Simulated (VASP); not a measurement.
## Bi2Se3: single point with r2SCAN+D3(BJ)

Crystal: Bi2Se3.

```
Bi Se
1.0
     2.07479    1.19788    9.51505
    -2.07479    1.19788    9.51505
     0.00000   -2.39577    9.51505
Bi Se
2 3
Cartesian
  0.0000 0.0000 11.4393
  0.0000 0.0000 17.1058
  0.0000 0.0000 0.0000
  0.0000 0.0000 6.0161
  0.0000 0.0000 22.5290
```

- Program: VASP 6.6.1
- Task: single point
- Functional: r2SCAN
- Dispersion: D3(BJ)
- Potentials or basis: VASP PAW PBE potentials, release 64 (Bi_d, Se)
- Cutoff: 520 eV
- k mesh: 6 × 6 × 6
- Occupations: gaussian, width 0.05 eV
- Spin: no spin polarisation

```yaml
Pressure: -0.1 GPa
Largest_force: 0.253 eV/Å
Band_gap_on_the_k_mesh: 0.44 eV
Dispersion_energy_per_atom: -0.188 eV
```

Forces on the atoms (eV/Å):
```
Bi   0.000  0.000  0.126
Bi   0.000  0.000 -0.126
Se   0.000  0.000  0.000
Se   0.000  0.000  0.253
Se   0.000  0.000 -0.253
```

Stress tensor (GPa, compression positive):
```
-0.21  0.00  0.00
 0.00 -0.21  0.00
 0.00  0.00  0.00
```

Levels at points of the mesh, in eV from the valence-band top:
```tsv
k point	band 21	band 22	band 23	band 24	band 25	band 26	band 27	band 28
(0.00, 0.00, 0.00)	-2.01	-1.36	-1.36	0.00	0.44	1.46	1.46	2.34
(0.50, 0.00, 0.00)	-3.16	-2.33	-1.38	-0.59	1.03	1.98	3.22	3.32
(0.50, 0.50, 0.00)	-2.01	-1.95	-1.85	-1.06	1.52	2.12	2.69	3.22
(0.50, 0.50, 0.50)	-1.58	-1.58	-1.53	-0.47	0.86	1.80	1.80	2.24
```

It took 49 min on 1 thread of Intel(R) Xeon(R) 6975P-C (Granite Rapids), on a shared host, peak memory 1.1 GiB.

Caveat: three body term missing; the PAW data sets were made with another functional, which shifts forces and pressure a little; spin-orbit coupling is left out, which moves the levels of the heavy elements. A k mesh can miss the band edges.
